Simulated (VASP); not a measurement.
Write the native input for VASP 6.6.1 that does the following.

| Item | Value |
| --- | --- |
| Task | single point |
| Functional | r2SCAN |
| Potentials or basis | VASP PAW PBE potentials, release 64 (Ti_sv, S, Te) |
| Cutoff | 520 eV |
| k mesh | 12 × 12 × 1 |
| Occupations | gaussian, width 0.01 eV |
| Spin | no spin polarisation |
| Dipole correction | yes |
| Further INCAR settings | ALGO = Normal; EDIFF = 1e-07; NBANDS = 19 |

Slab: TiTeS, a slab with vacuum.

```
CELL_PARAMETERS angstrom
3.55601 0.00000 0.00000
-1.77800 3.07959 0.00000
0.00000 0.00000 31.07882
ATOMIC_POSITIONS crystal
Ti 0.33333 0.66667 0.29652
S 0.66667 0.33333 0.33785
Te 0.66667 0.33333 0.23439
```

These files were run (other wordings do the same):

POSCAR

```
TiTeS
1.0
    3.5560069898      0.0000000000      0.0000000000
   -1.7780034949      3.0795923892      0.0000000000
    0.0000000000      0.0000000000     31.0788248008
Ti S Te
1 1 1
Direct
    0.3333333333      0.6666666667      0.2965205610
    0.6666666667      0.3333333333      0.3378527629
    0.6666666667      0.3333333333      0.2343853944
```

INCAR.step1

```
SYSTEM = TiTeS
PREC = Accurate
ENCUT = 520
ISMEAR = 0
SIGMA = 0.01
LREAL = .FALSE.
LASPH = .TRUE.
NELM = 80
LDIPOL = .TRUE.
IDIPOL = 3
DIPOL = 0.5 0.5 0.290
NBANDS = 19
GGA = PE
ALGO = Normal
EDIFF = 1E-4
LWAVE = .TRUE.
LCHARG = .FALSE.
```

INCAR.step2

```
SYSTEM = TiTeS
PREC = Accurate
ENCUT = 520
EDIFF = 1E-7
ISMEAR = 0
SIGMA = 0.01
LREAL = .FALSE.
LASPH = .TRUE.
NELM = 80
ALGO = Normal
ISIF = 2
LWAVE = .FALSE.
LCHARG = .FALSE.
LDIPOL = .TRUE.
IDIPOL = 3
DIPOL = 0.5 0.5 0.290
METAGGA = R2SCAN
LMIXTAU = .TRUE.
NBANDS = 19
ISTART = 1
```

KPOINTS

```
Automatic mesh
0
G
  12 12 1
  0 0 0
```

Potentials or basis: VASP PAW PBE potentials, release 64 (Ti_sv, S, Te).

Launch:

```sh
$ cat potpaw_PBE.64/Ti_sv/POTCAR potpaw_PBE.64/S/POTCAR potpaw_PBE.64/Te/POTCAR > POTCAR
$ cp INCAR.step1 INCAR
$ mpirun -np 1 vasp_std > vasp.out
$ cp INCAR.step2 INCAR
$ mpirun -np 1 vasp_std > vasp.out
```

It gave:

```yaml
Largest_force: 0.036 eV/Å
Band_gap_on_the_k_mesh: 0.44 eV, indirect (least direct gap 0.94 eV)
```

Caveat: the PAW data sets were made with another functional, which shifts forces and pressure a little; spin-orbit coupling is left out, which moves the levels of the heavy elements.

It took 16 min on 1 thread of Intel(R) Xeon(R) Platinum 8488C (Sapphire Rapids) (shared host), peak memory 0.57 GiB.
